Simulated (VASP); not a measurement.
# AcAs (F-43m) in VASP: notebook

Runs on AcAs. Level: PBEsol. Tasks: single point.

All numbers are computed with VASP 6.6.1; they aren't measurements. Logs are shortened: lines on timing, memory, paths and dates and some standing lists are left out, and cuts for length are marked.

## 1. The cell of the first run

Symmetry: F-43m, No. 216, cubic system. Conventional cell: a = 6.958 Å, b = 6.958 Å, c = 6.958 Å, α = 90.00°, β = 90.00°, γ = 90.00°. Ac (site symmetry -43m) has 4 As at 3.01 Å within 4.0 Å. Within 4.0 Å of As (site symmetry -43m) lie 4 Ac at 3.01 Å.

## 2. Single point, PBEsol (42.11 Å³/atom)

INCAR

```
SYSTEM = AcAs
PREC     = Accurate       ! precision mode
ENCUT    = 500            ! plane-wave cutoff, eV
EDIFF    = 1E-6           ! SCF threshold, eV
ISMEAR   = 0              ! smearing method
SIGMA    = 0.05           ! smearing width, eV
LREAL    = .False.        ! projectors in reciprocal space
LASPH    = .True.         ! aspherical terms in the spheres
NELM     = 200            ! most SCF steps
ALGO     = Normal         ! electronic algorithm
ISIF     = 2              ! what is computed and relaxed
LWAVE    = .False.        ! write WAVECAR
LCHARG   = .False.        ! write CHGCAR
GGA      = PS             ! functional
NBANDS   = 15             ! bands
GGA_COMPAT= .False.      
LMAXMIX  = 6              ! l up to which the mixer works
```

KPOINTS

```
regular mesh
0
Gamma
  6 6 6
  0 0 0
```

POSCAR

```
AcAs
1.0
    0.0000000000      3.4789772010      3.4789772010
    3.4789772010      0.0000000000      3.4789772010
    3.4789772010      3.4789772010      0.0000000000
Ac As
1 1
Direct
    0.0000000000      0.0000000000      0.0000000000
    0.2500000000      0.2500000000      0.2500000000
```

Potentials or basis: VASP PAW PBE potentials, release 64 (Ac, As).

Run with:

```
cat potpaw_PBE.64/Ac/POTCAR potpaw_PBE.64/As/POTCAR > POTCAR
mpirun -np 1 vasp_std > vasp.out
```

OUTCAR:

```text
SYSTEM = AcAs
   PREC = Accurate
   ENCUT = 500
   EDIFF = 1E-6
   ISMEAR = 0
   LREAL = .False.
   LASPH = .True.
   NELM = 200
   ISIF = 2
   GGA = PS

 ion  position               nearest neighbor table
   1  0.000  0.000  0.000-   2 3.01   2 3.01   2 3.01   2 3.01
   2  0.250  0.250  0.250-   1 3.01   1 3.01   1 3.01   1 3.01

  LATTYP: Found a face centered cubic cell.
 ALAT       =     6.9579544020

  Lattice vectors:

 A1 = (   0.0000000000,   3.4789772010,   3.4789772010)
 A2 = (   3.4789772010,   0.0000000000,   3.4789772010)
 A3 = (   3.4789772010,   3.4789772010,   0.0000000000)

Analysis of symmetry for initial positions (statically):
=====================================================================
 Subroutine PRICEL returns:
 Original cell was already a primitive cell.

 Routine SETGRP: Setting up the symmetry group for a
 face centered cubic supercell.

 Subroutine GETGRP returns: Found 24 space group operations
 (whereof 24 operations were pure point group operations)
 out of a pool of 48 trial point group operations.

The static configuration has the point symmetry T_d .

Analysis of symmetry for dynamics (positions and initial velocities):
=====================================================================
 Subroutine PRICEL returns:
 Original cell was already a primitive cell.

 Routine SETGRP: Setting up the symmetry group for a
 face centered cubic supercell.

 Subroutine GETGRP returns: Found 24 space group operations
 (whereof 24 operations were pure point group operations)
 out of a pool of 48 trial point group operations.

The dynamic configuration has the point symmetry T_d .

 Subroutine INISYM returns: Found 24 space group operations
 (whereof 24 operations are pure point group operations),
 and found     1 'primitive' translations

----------------------------------------------------------------------------------------

                                     Primitive cell

  volume of cell :      84.2141

  direct lattice vectors                    reciprocal lattice vectors
     0.000000000  3.478977201  3.478977201    -0.143720401  0.143720401  0.143720401
     3.478977201  0.000000000  3.478977201     0.143720401 -0.143720401  0.143720401
     3.478977201  3.478977201  0.000000000     0.143720401  0.143720401 -0.143720401

  length of vectors
     4.920016741  4.920016741  4.920016741     0.248931037  0.248931037  0.248931037

  position of ions in fractional coordinates (direct lattice)
     0.000000000  0.000000000  0.000000000
[... 74 lines left out ...]
   NFREE  =      0    steps in history (QN), initial steepest desc. (CG)
   ISIF   =      2    stress and relaxation
   ISYM   =      2    0-nonsym 1-usesym 2-fastsym
   POTIM  = 0.5000    time-step for ionic-motion
   TEBEG  =    0.0;   TEEND  =   0.0 temperature during run
   PSTRESS=    0.0 pullay stress
   NELECT =      16.0000    total number of electrons
   NUPDOWN=      -1.0000    fix difference up-down
   EMIN   =  10.00;   EMAX   =-10.00  energy-range for DOS
[... 5 lines left out ...]
     AMIX     =   0.40;   BMIX     =  1.00
     AMIX_MAG =   1.60;   BMIX_MAG =  1.00
  volume/ion in A,a.u.               =      42.11       284.15
  Fermi-wavevector in a.u.,A,eV,Ry     =   0.941138  1.778493 12.051231  0.885740
  Thomas-Fermi vector in A             =   2.068619
   LORBIT       =      0    0 simple, 1 ext, 2 COOP (PROOUT), +10 PAW based schemes
   GGA     = PS    functional components
   LHFCALC =     F    Hartree Fock is set to
   AEXX    =    0.0000 exact exchange contribution
   IVDW    =     0    specifies the selected vdW correction
   LEPSILON=     F    determine dielectric tensor
   LRPA    =     F    only Hartree local field effects (RPA)
 non-spin polarized calculation
 Gauss-broadening in eV      SIGMA  =   0.05
  energy-cutoff  :      500.00
  volume of cell :       84.21
 maximum number of plane-waves:      2158
   NGX = 17   NGY = 17   NGZ = 17

 number of electron      15.9999999 magnetization

 Free energy of the ion-electron system (eV)
  ---------------------------------------------------
  ext. energy  EPLUGINS =         0.00000000
  ---------------------------------------------------
  free energy    TOTEN  =       -11.46533980 eV

  energy without entropy =      -11.46533980  energy(sigma->0) =      -11.46533980

 E-fermi :   2.9863     XC(G=0):  -8.3350

 val. band max:        2.7174971210   @ k =  -0.3333   0.5000   0.1667
 cond. band min:       3.7212095365   @ k =   0.0000   0.0000   0.0000
 fundamental gap:      1.0037124155
 Fermi energy:         2.9862999888

 k-point     1 :       0.0000    0.0000    0.0000
  band No.  band energies     occupation
      1     -31.8580      2.00000
      2     -11.5664      2.00000
      3     -11.5664      2.00000
      4     -11.5664      2.00000
      5      -6.5042      2.00000
      6       1.4806      2.00000
      7       1.4806      2.00000
      8       1.4806      2.00000
      9       3.7212      0.00000
     10       5.9069      0.00000
     11       5.9069      0.00000
     12       7.4169      0.00000
     13       7.4169      0.00000
     14       7.4169      0.00000
[... 257 lines left out ...]
      2     -11.9497      2.00000
      3     -11.7077      2.00000
      4     -11.6728      2.00000
      5      -5.5935      2.00000
      6       0.9730      2.00000
      7       2.0289      2.00000
      8       2.7175      2.00000
      9       4.0985      0.00000
     10       5.6303      0.00000
     11       6.7913      0.00000
     12       7.0077      0.00000
     13       8.2371      0.00000
     14       8.2856      0.00000
     15       8.5541      0.00000

------------------------ aborting loop because EDIFF is reached ----------------------------------------

  FORCE on cell =-STRESS in cart. coord.  units (eV):
  Direction    XX          YY          ZZ          XY          YZ          ZX
  --------------------------------------------------------------------------------------
  -------------------------------------------------------------------------------------
  Total        0.0627099      0.0627099      0.0627099      0.0000000     -0.0000000      0.0000000
  in kB        1.1930591      1.1930591      1.1930591      0.0000000     -0.0000000      0.0000000
  external PRESSURE =       1.1930591 kB  Pullay stress =       0.0000000 kB

 VOLUME and BASIS-vectors are now :
 -----------------------------------------------------------------------------
  energy-cutoff  :      500.00
  volume of cell :       84.21
      direct lattice vectors                 reciprocal lattice vectors
     0.000000000  3.478977201  3.478977201    -0.143720401  0.143720401  0.143720401
     3.478977201  0.000000000  3.478977201     0.143720401 -0.143720401  0.143720401
     3.478977201  3.478977201  0.000000000     0.143720401  0.143720401 -0.143720401

 POSITION                                       TOTAL-FORCE (eV/Angst)
 -----------------------------------------------------------------------------------
      0.00000      0.00000      0.00000        -0.000000      0.000000     -0.000000
      1.73949      1.73949      1.73949         0.000000      0.000000      0.000000
 -----------------------------------------------------------------------------------
    total drift:                               -0.000000     -0.000000     -0.000000

  FREE ENERGIE OF THE ION-ELECTRON SYSTEM (eV)
  ---------------------------------------------------
  free  energy   TOTEN  =       -11.4653397955 eV

  energy  without entropy=      -11.4653397955  energy(sigma->0) =      -11.46533980
```

OSZICAR:

```text
N       E                     dE             d eps       ncg     rms          rms(c)
DAV:   1     0.119108615463E+03    0.11911E+03   -0.56699E+03   480   0.875E+02
DAV:   2     0.202429361305E+01   -0.11708E+03   -0.11099E+03   520   0.209E+02
DAV:   3    -0.115674483185E+02   -0.13592E+02   -0.13274E+02   760   0.750E+01
DAV:   4    -0.123878053411E+02   -0.82036E+00   -0.81801E+00   861   0.189E+01
DAV:   5    -0.124098104173E+02   -0.22005E-01   -0.21996E-01   739   0.239E+00    0.134E+01
DAV:   6    -0.115370095625E+02    0.87280E+00   -0.15829E+00   662   0.499E+00    0.834E+00
DAV:   7    -0.114772017313E+02    0.59808E-01   -0.82046E-01   804   0.421E+00    0.265E+00
DAV:   8    -0.114680937546E+02    0.91080E-02   -0.17964E-01   676   0.185E+00    0.371E-01
DAV:   9    -0.114646902252E+02    0.34035E-02   -0.21347E-02   690   0.822E-01    0.169E-01
DAV:  10    -0.114653095889E+02   -0.61936E-03   -0.28318E-03   756   0.252E-01    0.147E-01
DAV:  11    -0.114653307830E+02   -0.21194E-04   -0.35275E-04   722   0.105E-01    0.173E-02
DAV:  12    -0.114653388542E+02   -0.80712E-05   -0.58014E-05   786   0.445E-02    0.248E-02
DAV:  13    -0.114653403147E+02   -0.14605E-05   -0.54135E-06   729   0.144E-02    0.410E-03
DAV:  14    -0.114653397955E+02    0.51920E-06   -0.86676E-07   562   0.658E-03
   1 F= -.11465340E+02 E0= -.11465340E+02  d E =-.475042E-15
```

stdout:

```text
POSCAR found type information on POSCAR AcAs
 POSCAR found :  2 types and       2 ions
 scaLAPACK will be used
 -----------------------------------------------------------------------------
|                                                                             |
|                                                                             |
|     You enforced a specific xc type in the INCAR file but a different       |
|     I HOPE YOU KNOW WHAT YOU ARE DOING!                                     |
|                                                                             |
 -----------------------------------------------------------------------------

 LDA part: xc-table for (Slater+PW92), standard interpolation
 POSCAR, INCAR and KPOINTS ok, starting setup
 FFT: planning ... GRIDC
 FFT: planning ... GRID_SOFT
 FFT: planning ... GRID
 WAVECAR not read
 entering main loop
```

Run time: 11 s. Hardware: 1 thread of Intel Xeon 6975P-C (Granite Rapids), shared host; peak memory 0.22 GiB.

Results:

```
Free energy            : -11.4653 eV
Pressure               : 0.1 GPa
Band gap on the k mesh : 1.00 eV (least direct gap 1.38 eV)
```

Caveat: the PAW data sets were made with another functional, which shifts forces and pressure a little; spin-orbit coupling is left out, which moves the levels of the heavy elements. A k mesh can miss the band edges.

## 3. Single point, PBEsol (41.26 Å³/atom)

This run uses another cell than the first one, of 41.26 Å³/atom.

INCAR

```
PREC = Accurate
ENCUT = 500
EDIFF = 1E-6
ISMEAR = 0
SIGMA = 0.05
LREAL = False
LASPH = True
NELM = 200
ALGO = Normal
ISIF = 2
LWAVE = False
LCHARG = True
GGA = PS
LELF = True
LVHAR = True
NBANDS = 15
GGA_COMPAT = False
LMAXMIX = 6
```

KPOINTS

```
Automatic mesh
0
Gamma
  6 6 6
```

POSCAR

```
AcAs
1.0
    0.0000000000      3.4556276572      3.4556276572
    3.4556276572      0.0000000000      3.4556276572
    3.4556276572      3.4556276572      0.0000000000
Ac As
1 1
Direct
    0.0000000000      0.0000000000      0.0000000000
    0.2500000000      0.2500000000      0.2500000000
```

Potentials or basis: VASP PAW PBE potentials, release 64 (Ac, As).

Run with:

```
cat potpaw_PBE.64/Ac/POTCAR potpaw_PBE.64/As/POTCAR > POTCAR
mpirun -np 1 vasp_std > vasp.out
```

OUTCAR:

```text
PREC = Accurate
   ENCUT = 500
   EDIFF = 1E-6
   ISMEAR = 0
   LREAL = False
   LASPH = True
   NELM = 200
   ISIF = 2
   GGA = PS

 ion  position               nearest neighbor table
   1  0.000  0.000  0.000-   2 2.99   2 2.99   2 2.99   2 2.99
   2  0.250  0.250  0.250-   1 2.99   1 2.99   1 2.99   1 2.99

  LATTYP: Found a face centered cubic cell.
 ALAT       =     6.9112553144

  Lattice vectors:

 A1 = (   0.0000000000,   3.4556276572,   3.4556276572)
[... 462 lines left out ...]

------------------------ aborting loop because EDIFF is reached ----------------------------------------

  FORCE on cell =-STRESS in cart. coord.  units (eV):
  Direction    XX          YY          ZZ          XY          YZ          ZX
  --------------------------------------------------------------------------------------
  -------------------------------------------------------------------------------------
  Total        0.5108022      0.5108022      0.5108022      0.0000000      0.0000000     -0.0000000
  in kB        9.9163649      9.9163649      9.9163649      0.0000000      0.0000000     -0.0000000
  external PRESSURE =       9.9163649 kB  Pullay stress =       0.0000000 kB

 VOLUME and BASIS-vectors are now :
 -----------------------------------------------------------------------------
  energy-cutoff  :      500.00
  volume of cell :       82.53
      direct lattice vectors                 reciprocal lattice vectors
     0.000000000  3.455627657  3.455627657    -0.144691515  0.144691515  0.144691515
     3.455627657  0.000000000  3.455627657     0.144691515 -0.144691515  0.144691515
     3.455627657  3.455627657  0.000000000     0.144691515  0.144691515 -0.144691515

 POSITION                                       TOTAL-FORCE (eV/Angst)
 -----------------------------------------------------------------------------------
      0.00000      0.00000      0.00000         0.000000      0.000000      0.000000
      1.72781      1.72781      1.72781        -0.000000     -0.000000     -0.000000
 -----------------------------------------------------------------------------------
    total drift:                               -0.000000     -0.000000     -0.000000

  FREE ENERGIE OF THE ION-ELECTRON SYSTEM (eV)
  ---------------------------------------------------
  free  energy   TOTEN  =       -11.4595247764 eV

  energy  without entropy=      -11.4595247764  energy(sigma->0) =      -11.45952478
```

It took 12 s on 1 thread of Intel Xeon 6975P-C (Granite Rapids), shared host; peak memory 0.21 GiB.

What came out:

```yaml
Free_energy: -11.4595 eV
Pressure: 1.0 GPa
Band_gap_on_the_k_mesh: 1.01 eV (least direct gap 1.37 eV)
```

Caveat: the PAW data sets were made with another functional, which shifts forces and pressure a little; spin-orbit coupling is left out, which moves the levels of the heavy elements.

## 4. Single point, PBEsol

INCAR

```
SYSTEM = AcAs
PREC = Accurate ; ENCUT = 500
EDIFF = 1E-6 ; ISMEAR = -5
SIGMA = 0.1 ; LREAL = .False.
LASPH = .True. ; NELM = 200
ALGO = Normal ; ISIF = 2
LWAVE = .False. ; LCHARG = .True.
GGA = PS ; LELF = .True.
LVHAR = .True. ; NBANDS = 15
GGA_COMPAT = .False. ; LMAXMIX = 6
```

KPOINTS

```
Automatic mesh
0
Gamma
  6 6 6
  0 0 0
```

POSCAR

```
AcAs
1.0
    0.0000000000      3.4789772010      3.4789772010
    3.4789772010      0.0000000000      3.4789772010
    3.4789772010      3.4789772010      0.0000000000
Ac As
1 1
Direct
    0.0000000000      0.0000000000      0.0000000000
    0.2500000000      0.2500000000      0.2500000000
```

Run with:

```
cat potpaw_PBE.64/Ac/POTCAR potpaw_PBE.64/As/POTCAR > POTCAR
mpirun -np 1 vasp_std > vasp.out
```

Wall time 11 s (1 thread of Intel Xeon 6975P-C (Granite Rapids), shared host); peak memory 0.21 GiB.

It converged, with:

```yaml
Free_energy: -11.4653 eV
Pressure: 0.1 GPa
Band_gap_on_the_k_mesh: 1.00 eV (least direct gap 1.38 eV)
```

Levels at points of the mesh, in eV from the valence-band top:
```tsv
k point	band 4	band 5	band 6	band 7	band 8	band 9	band 10	band 11	band 12	band 13
(0.00, 0.00, 0.00)	-14.28	-9.22	-1.24	-1.24	-1.24	1.00	3.19	3.19	4.70	4.70
(0.50, 0.00, 0.00)	-14.33	-8.56	-1.35	-0.85	-0.85	2.87	3.27	3.51	3.51	4.43
(0.50, 0.50, 0.00)	-14.39	-8.32	-2.15	-0.01	-0.01	1.44	2.96	4.34	4.34	4.53
```

Caveat: the PAW data sets were made with another functional, which shifts forces and pressure a little; spin-orbit coupling is left out, which moves the levels of the heavy elements. A k mesh can miss the band edges.

## 5. Single point, PBEsol

INCAR

```
PREC     = Accurate       # precision mode
ENCUT    = 500            # plane-wave cutoff, eV
EDIFF    = 1E-6           # SCF threshold, eV
ISMEAR   = 0              # smearing method
SIGMA    = 0.01           # smearing width, eV
LREAL    = False          # projectors in reciprocal space
LASPH    = True           # aspherical terms in the spheres
NELM     = 200            # most SCF steps
ALGO     = Normal         # electronic algorithm
ISIF     = 2              # what is computed and relaxed
LWAVE    = False          # write WAVECAR
LCHARG   = False          # write CHGCAR
GGA      = PS             # functional
NBANDS   = 15             # bands
GGA_COMPAT= False        
LMAXMIX  = 6              # l up to which the mixer works
```

KPOINTS

```
Automatic mesh
0
Gamma
  6 6 6
```

POSCAR is that of step 4.

Run with:

```
cat potpaw_PBE.64/Ac/POTCAR potpaw_PBE.64/As/POTCAR > POTCAR
mpirun -np 1 vasp_std > vasp.out
```

Run time: 11 s. Hardware: 1 thread of Intel Xeon 6975P-C (Granite Rapids), shared host; peak memory 0.21 GiB.

The run converged. Its results:

```
Free energy            : -11.4653 eV
Pressure               : 0.1 GPa
Band gap on the k mesh : 1.00 eV (least direct gap 1.38 eV)
```

Levels at points of the mesh, in eV from the valence-band top:
```csv
k point,band 4,band 5,band 6,band 7,band 8,band 9,band 10,band 11,band 12,band 13
"(0.00, 0.00, 0.00)",-14.28,-9.22,-1.24,-1.24,-1.24,1.00,3.19,3.19,4.70,4.70
"(0.50, 0.00, 0.00)",-14.33,-8.56,-1.35,-0.85,-0.85,2.87,3.27,3.51,3.51,4.43
"(0.50, 0.50, 0.00)",-14.39,-8.32,-2.15,-0.01,-0.01,1.44,2.96,4.34,4.34,4.53
```

Caveat: the PAW data sets were made with another functional, which shifts forces and pressure a little; spin-orbit coupling is left out, which moves the levels of the heavy elements. A k mesh can miss the band edges.

[end of part 1 of 2]
